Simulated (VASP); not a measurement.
# Hf4Si3O16 (a cell with a defect) in VASP: a series of runs

Hf4Si3O16 (a cell with a defect) is run at these levels: LDA, PBE; tasks: single point.

All numbers are computed with VASP 6.6.1; they aren't measurements. Logs are shortened: lines on timing, memory, paths and dates and some standing lists are left out, and cuts for length are marked.

### Step 1. The cell of the first run

The cell holds a defect, 23 atoms: a = 6.647 Å, b = 6.647 Å, c = 6.015 Å, α = 90.00°, β = 90.00°, γ = 90.00°.

### Step 2. Single point, LDA

INCAR

```
SYSTEM = Hf4Si3O16
PREC = Accurate
ENCUT = 520
EDIFF = 1E-6
ISMEAR = -1
SIGMA = 0.01
LREAL = .FALSE.
LASPH = .TRUE.
NELM = 120
ALGO = Normal
ISIF = 2
LWAVE = .FALSE.
LCHARG = .TRUE.
GGA = CA
LELF = .TRUE.
LVHAR = .TRUE.
NELECT = 152.0
NBANDS = 91
GGA_COMPAT = .FALSE.
```

KPOINTS

```
Automatic mesh
0
Gamma
  1 1 1
  0.25 0.25 0.25
```

POSCAR

```
Hf4Si3O16
1.0
    6.6465279200      0.0000000000      0.0000000000
    0.0000000000      6.6465279200      0.0000000000
    0.0000000000      0.0000000000      6.0147349600
Hf Si O
4 3 16
Direct
   -0.0052624900      0.0019225300      0.0255513700
    0.4944034800      0.5015623900      0.4324879800
   -0.0055060000      0.5018411600      0.2290247200
    0.4951677900      0.0011501600      0.7290157800
    0.4944772600      0.5012858400      0.9448952000
    0.4947318000      0.0015964900      0.2290174200
   -0.0049631700      0.0018646800      0.5131457400
   -0.0028054500      0.8223503200      0.3355585500
    0.4943746900      0.3086398700      0.7832618000
    0.2031663000      0.5004342800      0.5018666200
    0.6746542600      0.0020652000      0.0530949900
    0.3150295200      0.0018145000      0.0528810900
    0.7869682600      0.5041466000      0.5008060800
   -0.0065069500      0.1813133600      0.3357704100
    0.4948395300      0.6950512900      0.7846216400
    0.3150393500      0.5027910500      0.1223008500
    0.8013219700      0.0015005000      0.6734658300
   -0.0077938200      0.7093445200      0.9572276400
    0.4945263100      0.1812669800      0.4051854900
   -0.0040871200      0.2931661500      0.9561815400
    0.4942390300      0.8216466000      0.4049272900
    0.1877245600      0.0019684800      0.6747486200
    0.6740033300      0.4991182300      0.1224531400
```

Potentials or basis: VASP PAW LDA potentials, release 64 (Hf_pv, Si, O).

Command:

```console
> cat potpaw_LDA.64/Hf_pv/POTCAR potpaw_LDA.64/Si/POTCAR potpaw_LDA.64/O/POTCAR > POTCAR
> mpirun -np 1 vasp_std > vasp.out
```

OUTCAR:

```text
SYSTEM = Hf4Si3O16
   PREC = Accurate
   ENCUT = 520
   EDIFF = 1E-6
   ISMEAR = -1
   LREAL = .FALSE.
   LASPH = .TRUE.
   NELM = 120
   ISIF = 2
   GGA = CA
   NELECT = 152.0

 ion  position               nearest neighbor table
   1  0.995  0.002  0.026-  20 1.98  18 1.99  11 2.13  12 2.14   8 2.21  14 2.21  22 2.47  17 2.48
                             7 2.93   7 3.08   3 3.54   3 3.54   4 3.77   4 3.77
   2  0.494  0.502  0.432-  10 1.98  13 1.99  21 2.13  19 2.14  16 2.21  23 2.21   9 2.47  15 2.48
                             5 2.93   5 3.08   3 3.54   3 3.54   4 3.77   4 3.77
   3  0.994  0.502  0.229-  18 2.14  13 2.14  10 2.15  20 2.15  23 2.22   8 2.22  14 2.23  16 2.23
                             2 3.54   1 3.54   1 3.54   2 3.54
   4  0.495  0.001  0.729-  15 2.06  17 2.06  22 2.07   9 2.07  11 2.29  21 2.29  19 2.29  12 2.29
                             6 3.01   6 3.01   1 3.77   2 3.77   2 3.77   1 3.77
   5  0.494  0.501  0.945-  16 1.60  23 1.60   9 1.61  15 1.61   2 2.93   2 3.08
   6  0.495  0.002  0.229-  19 1.60  12 1.60  11 1.60  21 1.60   4 3.01   4 3.01
   7  0.995  0.002  0.513-  14 1.60   8 1.60  22 1.61  17 1.61   1 2.93   1 3.08
   8  0.997  0.822  0.336-   7 1.60   1 2.21   3 2.22
   9  0.494  0.309  0.783-   5 1.61   4 2.07   2 2.47
  10  0.203  0.500  0.502-   2 1.98   3 2.15
  11  0.675  0.002  0.053-   6 1.60   1 2.13   4 2.29
  12  0.315  0.002  0.053-   6 1.60   1 2.14   4 2.29
  13  0.787  0.504  0.501-   2 1.99   3 2.14
  14  0.993  0.181  0.336-   7 1.60   1 2.21   3 2.23
  15  0.495  0.695  0.785-   5 1.61   4 2.06   2 2.48
  16  0.315  0.503  0.122-   5 1.60   2 2.21   3 2.23
  17  0.801  0.002  0.673-   7 1.61   4 2.06   1 2.48
  18  0.992  0.709  0.957-   1 1.99   3 2.14
  19  0.495  0.181  0.405-   6 1.60   2 2.14   4 2.29
  20  0.996  0.293  0.956-   1 1.98   3 2.15
  21  0.494  0.822  0.405-   6 1.60   2 2.13   4 2.29
  22  0.188  0.002  0.675-   7 1.61   4 2.07   1 2.47
  23  0.674  0.499  0.122-   5 1.60   2 2.21   3 2.22

  LATTYP: Found a simple tetragonal cell.
 ALAT       =     6.6465279200
 C/A-ratio  =     0.9049439094

  Lattice vectors:

 A1 = (   6.6465279200,   0.0000000000,   0.0000000000)
 A2 = (   0.0000000000,   6.6465279200,   0.0000000000)
 A3 = (   0.0000000000,   0.0000000000,   6.0147349600)

Analysis of symmetry for initial positions (statically):
=====================================================================
 Subroutine PRICEL returns:
 Original cell was already a primitive cell.

 Routine SETGRP: Setting up the symmetry group for a
 simple tetragonal supercell.

 Subroutine GETGRP returns: Found  1 space group operations
 (whereof  1 operations were pure point group operations)
 out of a pool of 16 trial point group operations.

The static configuration has the point symmetry C_1 .

Analysis of symmetry for dynamics (positions and initial velocities):
=====================================================================
 Subroutine PRICEL returns:
 Original cell was already a primitive cell.

 Routine SETGRP: Setting up the symmetry group for a
 simple tetragonal supercell.

 Subroutine GETGRP returns: Found  1 space group operations
 (whereof  1 operations were pure point group operations)
 out of a pool of 16 trial point group operations.

The dynamic configuration has the point symmetry C_1 .

 Subroutine INISYM returns: Found  1 space group operations
 (whereof  1 operations are pure point group operations),
 and found     1 'primitive' translations

----------------------------------------------------------------------------------------

                                     Primitive cell

  volume of cell :     265.7089

  direct lattice vectors                    reciprocal lattice vectors
     6.646527920  0.000000000  0.000000000     0.150454495  0.000000000  0.000000000
     0.000000000  6.646527920  0.000000000     0.000000000  0.150454495  0.000000000
     0.000000000  0.000000000  6.014734960     0.000000000  0.000000000  0.166258365

  length of vectors
     6.646527920  6.646527920  6.014734960     0.150454495  0.150454495  0.166258365

  position of ions in fractional coordinates (direct lattice)
     0.994737510  0.001922530  0.025551370
     0.494403480  0.501562390  0.432487980
     0.994494000  0.501841160  0.229024720
     0.495167790  0.001150160  0.729015780
     0.494477260  0.501285840  0.944895200
     0.494731800  0.001596490  0.229017420
[... 15 lines left out ...]
     0.187724560  0.001968480  0.674748620
     0.674003330  0.499118230  0.122453140

  ion indices of the primitive-cell ions
   primitive index   ion index
                 1           1
                 2           2
                 3           3
                 4           4
                 5           5
                 6           6
[... 15 lines left out ...]
                22          22
                23          23

----------------------------------------------------------------------------------------

 KPOINTS: Automatic mesh

Automatic generation of k-mesh.
 Grid dimensions read from file:
 generate k-points for:    1    1    1

 Generating k-lattice:

  Cartesian coordinates                     Fractional coordinates (reciprocal lattice)
     0.150454495  0.000000000  0.000000000     1.000000000  0.000000000  0.000000000
     0.000000000  0.150454495  0.000000000     0.000000000  1.000000000  0.000000000
     0.000000000  0.000000000  0.166258365     0.000000000  0.000000000  1.000000000

  Length of vectors
     0.150454495  0.150454495  0.166258365

  Shift w.r.t. Gamma in fractional coordinates (k-lattice)
     0.250000000  0.250000000  0.250000000

 Subroutine IBZKPT returns following result:
 ===========================================

 Found      4 irreducible k-points:

 Following reciprocal coordinates:
            Coordinates               Weight
  0.250000  0.250000  0.250000      2.000000
 -0.250000  0.250000  0.250000      2.000000
 -0.250000 -0.250000  0.250000      2.000000
  0.250000 -0.250000  0.250000      2.000000
   k-points           NKPTS =      4   k-points in BZ     NKDIM =      4   number of bands    NBANDS=     91
   number of dos      NEDOS =    301   number of ions     NIONS =     23
   total plane-waves  NPLWV = 120000
   dimension x,y,z NGX =    50 NGY =   50 NGZ =   48
   dimension x,y,z NGXF=   100 NGYF=  100 NGZF=   96
   ions per type =               4   3  16
   NGX,Y,Z   is equivalent  to a cutoff of  12.51, 12.51, 13.27 a.u.
   NGXF,Y,Z  is equivalent  to a cutoff of  25.01, 25.01, 26.53 a.u.
 SYSTEM =  Hf4Si3O16
   PREC   = accura    normal or accurate (medium, high low for compatibility)
   ISTART =      0    job   : 0-new  1-cont  2-samecut
   ICHARG =      2    charge: 1-file 2-atom 10-const
   ISPIN  =      1    spin polarized calculation?
   LNONCOLLINEAR =      F non collinear calculations
   LSORBIT =      F    spin-orbit coupling
   LASPH  =      T    aspherical Exc in radial PAW
   ENCUT  =  520.0 eV  38.22 Ry    6.18 a.u.  12.36 12.36 11.18*2*pi/ulx,y,z
   NELM   =    120;   NELMIN=  2; NELMDL= -5     # of ELM steps
   EDIFF  = 0.1E-05   stopping-criterion for ELM
   LREAL  =      F    real-space projection
   EDIFFG = 0.1E-04   stopping-criterion for IOM
   NSW    =      0    number of steps for IOM
   IBRION =     -1    ionic relax: 0-MD 1-quasi-New 2-CG
   NFREE  =      0    steps in history (QN), initial steepest desc. (CG)
   ISIF   =      2    stress and relaxation
   ISYM   =      2    0-nonsym 1-usesym 2-fastsym
   POTIM  = 0.5000    time-step for ionic-motion
   TEBEG  =    0.0;   TEEND  =   0.0 temperature during run
   PSTRESS=    0.0 pullay stress
   NELECT =     152.0000    total number of electrons
   NUPDOWN=      -1.0000    fix difference up-down
   EMIN   =  10.00;   EMAX   =-10.00  energy-range for DOS
   EFERMI =   0.00;   METHOD = LEGACY
   ISMEAR =    -1;   SIGMA  =   0.01  broadening in eV -4-tet -1-fermi 0-gaus
   EFERMI_NEDOS =   21; number of points for ismear=-14 and -15
   IALGO  =     38    algorithm
   IMIX   =      4    mixing-type and parameters
     AMIX     =   0.40;   BMIX     =  1.00
     AMIX_MAG =   1.60;   BMIX_MAG =  1.00
  volume/ion in A,a.u.               =      11.55        77.96
  Fermi-wavevector in a.u.,A,eV,Ry     =   1.359004  2.568145 25.128478  1.846891
  Thomas-Fermi vector in A             =   2.485789
   LORBIT       =      0    0 simple, 1 ext, 2 COOP (PROOUT), +10 PAW based schemes
   GGA     = CA    functional components
   LHFCALC =     F    Hartree Fock is set to
   AEXX    =    0.0000 exact exchange contribution
   IVDW    =     0    specifies the selected vdW correction
   LEPSILON=     F    determine dielectric tensor
   LRPA    =     F    only Hartree local field effects (RPA)
 non-spin polarized calculation
  energy-cutoff  :      520.00
  volume of cell :      265.71
 maximum number of plane-waves:      7149
 NGX is ok and might be reduce to    50
   NGX = 25   NGY = 25   NGZ = 23

 number of electron     152.0000014 magnetization

 Free energy of the ion-electron system (eV)
  ---------------------------------------------------
  ext. energy  EPLUGINS =         0.00000000
  ---------------------------------------------------
  free energy    TOTEN  =      -204.44226059 eV

  energy without entropy =     -204.44226059  energy(sigma->0) =     -204.44226059

 E-fermi :   3.9668     XC(G=0): -11.3328

 val. band max:        3.7246630831   @ k =   0.2500  -0.2500   0.2500
 cond. band min:       6.9168338895   @ k =   0.2500   0.2500   0.2500
 fundamental gap:      3.1921708064
 Fermi energy:         3.9667713458

 k-point     1 :       0.2500    0.2500    0.2500
  band No.  band energies     occupation
      1     -28.1810      2.00000
      2     -28.1122      2.00000
      3     -28.1109      2.00000
      4     -26.6676      2.00000
      5     -26.6644      2.00000
      6     -26.6443      2.00000
[... 80 lines left out ...]
     87       9.2249      0.00000
     88       9.4841      0.00000

 k-point     2 :      -0.2500    0.2500    0.2500
  band No.  band energies     occupation
      1     -28.1810      2.00000
      2     -28.1122      2.00000
      3     -28.1110      2.00000
      4     -26.6676      2.00000
      5     -26.6645      2.00000
      6     -26.6442      2.00000
[... 80 lines left out ...]
     87       9.2360      0.00000
     88       9.4742      0.00000

 k-point     3 :      -0.2500   -0.2500    0.2500
  band No.  band energies     occupation
      1     -28.1810      2.00000
      2     -28.1122      2.00000
      3     -28.1109      2.00000
      4     -26.6676      2.00000
      5     -26.6645      2.00000
      6     -26.6443      2.00000
[... 80 lines left out ...]
     87       9.2227      0.00000
     88       9.4872      0.00000

 k-point     4 :       0.2500   -0.2500    0.2500
  band No.  band energies     occupation
      1     -28.1810      2.00000
      2     -28.1122      2.00000
      3     -28.1110      2.00000
      4     -26.6676      2.00000
      5     -26.6645      2.00000
      6     -26.6442      2.00000
[... 80 lines left out ...]
     87       9.2358      0.00000
     88       9.4747      0.00000
 [bands above 88 left out]

------------------------ aborting loop because EDIFF is reached ----------------------------------------

  FORCE on cell =-STRESS in cart. coord.  units (eV):
  Direction    XX          YY          ZZ          XY          YZ          ZX
  --------------------------------------------------------------------------------------
  -------------------------------------------------------------------------------------
  Total       26.9411753     26.9358731     33.1182905     -0.0355182      0.0466862      0.0402999
  in kB      162.4504649    162.4184936    199.6973637     -0.2141686      0.2815096      0.2430013
  external PRESSURE =     174.8554407 kB  Pullay stress =       0.0000000 kB

 VOLUME and BASIS-vectors are now :
 -----------------------------------------------------------------------------
  energy-cutoff  :      520.00
  volume of cell :      265.71
      direct lattice vectors                 reciprocal lattice vectors
     6.646527920  0.000000000  0.000000000     0.150454495  0.000000000  0.000000000
     0.000000000  6.646527920  0.000000000     0.000000000  0.150454495  0.000000000
     0.000000000  0.000000000  6.014734960     0.000000000  0.000000000  0.166258365

 POSITION                                       TOTAL-FORCE (eV/Angst)
 -----------------------------------------------------------------------------------
      6.61155      0.01278      0.15368         0.033332     -0.044400      0.083912
      3.28607      3.33365      2.60130         0.044560     -0.032408     -0.084613
      6.60993      3.33550      1.37752        -0.013464      0.013197     -0.000466
      3.29115      0.00764      4.38484        -0.059950      0.061281      0.000241
      3.28656      3.33181      5.68329         0.034693      0.003721     -0.031716
      3.28825      0.01061      1.37748        -0.013944      0.008647      0.000914
[... 15 lines left out ...]
      1.24772      0.01308      4.05843         0.182151     -0.010841      0.085925
      4.47978      3.31740      0.73652        -0.076101      0.007113      0.252665
 -----------------------------------------------------------------------------------
    total drift:                               -0.000044      0.005360     -0.000469

  FREE ENERGIE OF THE ION-ELECTRON SYSTEM (eV)
  ---------------------------------------------------
  free  energy   TOTEN  =      -204.4422605912 eV

  energy  without entropy=     -204.4422605912  energy(sigma->0) =     -204.44226059
```

Run time: 2.6 min. Hardware: 1 thread of Intel Xeon (Emerald Rapids), shared host; peak memory 0.3 GiB.

What came out:

| Item | Value |
| --- | --- |
| Free energy | -204.4423 eV |
| Largest force | 0.633 eV/Å |

Forces in eV/Å, atoms in the order of the input:
```
Hf   0.033 -0.044  0.084
Hf   0.045 -0.032 -0.085
Hf  -0.013  0.013  0.000
Hf  -0.060  0.061  0.000
Si   0.035  0.004 -0.032
Si  -0.014  0.009  0.001
Si   0.001 -0.036  0.032
O   -0.008  0.077 -0.250
O    0.011 -0.187 -0.088
O    0.277  0.024 -0.568
O    0.030 -0.007 -0.149
O   -0.031 -0.012 -0.145
O   -0.328 -0.031 -0.539
O    0.005 -0.028 -0.298
O    0.008  0.150 -0.093
O    0.028 -0.004  0.296
O   -0.154 -0.009  0.093
O    0.032  0.329  0.540
O    0.014  0.033  0.144
O   -0.024 -0.277  0.569
O    0.009 -0.027  0.149
O    0.182 -0.011  0.086
O   -0.076  0.007  0.253
```

Levels at points of the mesh, in eV from the Fermi level:
| k point | band 73 | band 74 | band 75 | band 76 | band 77 | band 78 | band 79 | band 80 |
| --- | --- | --- | --- | --- | --- | --- | --- | --- |
| (0.25, 0.25, 0.25) | -1.00 | -0.87 | -0.46 | -0.25 | 2.95 | 3.15 | 3.18 | 3.79 |

Caveat: the cell carries a net charge on a neutralising background, which shifts energy and pressure; the cell is charged against a uniform background, so pressure and absolute levels hang on convention; spin-orbit coupling is left out, which moves the levels of the heavy elements.

(Part 1 of 2 ends here.)
